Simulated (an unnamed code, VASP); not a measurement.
**One calculation of Mo3H, two programs**

```
H Mo
1.0
     2.74221    1.58321    2.25626
    -2.74221    1.58321    2.25626
     0.00000   -3.16643    2.25626
H Mo
1 3
Direct
  0.50000 0.50000 0.50000
  0.50000 0.50000 0.00000
  0.00000 0.50000 0.50000
  0.50000 0.00000 0.50000
```

Alike in both runs: functional PBE; k mesh 6 × 6 × 6; occupations gaussian, width 0.2 eV; no spin polarisation.

The unnamed code relaxed the structure, and its values are those at the end. VASP's run is a single point on that final structure, the one shown.

|  | VASP | unnamed code |
| --- | --- | --- |
| version | VASP 6.6.1 | unnamed code |
| potentials or method | VASP PAW PBE potentials, release 64 (H, Mo_sv) | scalar-relativistic, plane waves, PAW |
| plane-wave cutoff (eV) | 520 | 420 |
| valence electrons in the cell | 43 | 43 |

```tsv
	VASP	unnamed code	unnamed code less VASP
gap on the k mesh at the Fermi level (eV)	none	none	-
pressure (GPa)	0.4	0.1	-0.30
```

A gap of «none» marks a metal or a gap that the smearing closes.

Cost of the runs:

|  | unnamed code | VASP |
| --- | --- | --- |
| wall time | 51 s | not given |
| run on | 1 thread | 1 core |
| processor | Arm Neoverse V2 | Intel Xeon 6975P-C (Granite Rapids) |
| launch command | `dft run input.yaml --threads 1 --pin off --max-ram 2560MiB --backend cpu --events-out ev --progress --plain --runs-dir out` | `mpirun -np 1 vasp_std > vasp.out` |

Each time is that of a single run on a shared host, so it is rough. The unnamed code's time covers its whole relaxation, of 17 steps. The unnamed code was a development build. These times show the scale of the cost.
